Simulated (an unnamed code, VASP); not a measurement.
Two plane-wave programs on WS2

```
W S
1.0
     3.18162    0.00000    0.00000
    -1.59081    2.75536    0.00000
     0.00000    0.00000   13.06738
W S
2 4
Direct
  0.33333 0.66667 0.25000
  0.66667 0.33333 0.75000
  0.33333 0.66667 0.63066
  0.66667 0.33333 0.13066
  0.33333 0.66667 0.86934
  0.66667 0.33333 0.36934
```

Alike in both runs: functional r2SCAN; k mesh 12 × 12 × 2; occupations gaussian, width 0.02 eV; no spin polarisation.

The unnamed code relaxed the structure, and its values are those at the end. VASP's run is a single point on that final structure, the one shown.

|  | VASP | unnamed code |
| --- | --- | --- |
| version | VASP 6.6.1 | unnamed code |
| potentials or method | VASP PAW PBE potentials, release 64 (W_sv, S) | scalar-relativistic, plane waves, PAW |
| plane-wave cutoff (eV) | 520 | 500 |
| valence electrons in the cell | 52 | 52 |

```tsv
	VASP	unnamed code	unnamed code less VASP
gap on the k mesh at the Fermi level (eV)	1.38	1.37	-0.009
least direct gap on the mesh (eV)	1.88	1.88	-0.004
pressure (GPa)	0.2	0.0	-0.18
rms of the force components (eV/Å)	0.010	0.000	-0.0098
```

VASP's potentials were made for PBE, not for r2SCAN.

Spin-orbit coupling is off throughout.

How long it took:

|  | unnamed code | VASP |
| --- | --- | --- |
| wall time | 114 s | not given |
| run on | 1 thread | 1 core |
| processor | Arm Neoverse V1 | Intel Xeon 6975P-C (Granite Rapids) |
| launch command | `dft run input.yaml --threads 1 --pin off --max-ram 2560MiB --backend cpu --events-out ev --progress --plain --runs-dir out` | `mpirun -np 1 vasp_std > vasp.out` |

Each time is that of a single run on a shared host, so it is rough. The unnamed code's time covers its whole relaxation, of 6 steps. The unnamed code was a development build. These times show the scale of the cost.
